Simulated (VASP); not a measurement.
Crystal: Ga2SeS3.

```
Ga Se S
1.0
     4.64334   -3.68832    0.00000
     4.64334    3.68832    0.00000
    -0.17660    0.00000    4.05917
Ga Se S
2 1 3
Cartesian
  4.6433 0.0000 0.0000
  -0.0883 0.0000 2.0296
  4.5550 0.0000 2.0296
  2.3217 1.8442 0.0000
  2.3217 -1.8442 0.0000
  0.0000 0.0000 0.0000
```

The cell was generated, and may not be a known phase.

- Program: VASP 6.6.1
- Task: relaxation of cell and atoms
- Functional: PBE
- Potentials or basis: VASP PAW PBE potentials, release 64 (Ga_d, Se, S)
- Cutoff: 500 eV
- k mesh: 2 × 2 × 3
- Occupations: gaussian, width 0.15 eV
- Spin: no spin polarisation

At the start: pressure 10.6 GPa; volume 23.17 Å³/atom.

Q: How do energy, volume and symmetry change on relaxing?

A: Over 12 steps the energy falls by 776.8 meV/atom and the volume is 21.19 Å³/atom (-8.5 %); space group C2/m (No. 12, to 0.1 Å) before and after.

Step by step:
| step | energy change (eV) | largest force (eV/Å) | pressure (GPa) | volume (Å³) |
| --- | --- | --- | --- | --- |
| 1 | 0.0000 | 0.0000 | 10.64 | 139.04 |
| 2 | -3.0590 | 0.0000 | -7.80 | 166.08 |
| 3 | -2.9721 | 0.0000 | -5.92 | 156.81 |
| 4 | -3.0720 | 0.0000 | -7.15 | 161.73 |
| 5 | -4.2510 | 0.0000 | -4.00 | 139.39 |
| 6 | -4.4888 | 0.0000 | -1.06 | 129.77 |
| 7 | -4.5065 | 0.0000 | 0.42 | 126.13 |
| 8 | -4.5068 | 0.0000 | 0.12 | 126.80 |
| 9 | -4.5693 | 0.0000 | 0.19 | 126.54 |
| 10 | -4.6552 | 0.0000 | 0.72 | 125.33 |
| 11 | -4.6589 | 0.0000 | -0.50 | 128.23 |
| 12 | -4.6607 | 0.0000 | -0.06 | 127.15 |

Final structure:
```
Ga Se S
1.0
     3.48946   -3.52428   -0.10304
     3.48946    3.52428   -0.10304
    -0.21396    0.00000    5.17593
Ga Se S
2 1 3
Direct
  0.50000 0.50000 0.00000
  0.00000 0.00000 0.50000
  0.50000 0.50000 0.50000
  0.00000 0.50000 0.00000
  0.50000 0.00000 0.00000
  0.00000 0.00000 0.00000
```

Caveat: the k points lie up to 0.63 Å⁻¹ apart in the final cell, too coarse for converged energies and pressures of a metal; a cell axis changed by over 15 % at a fixed basis, so the end point is rough.

Time and hardware: the PBE cell relaxation behind this (6 atoms in its input) took 8.9 min of wall time on one MPI rank of Intel Xeon 8481C. Launch command: `mpirun -np 1 vasp_std > vasp.out`. The host was shared with other jobs.
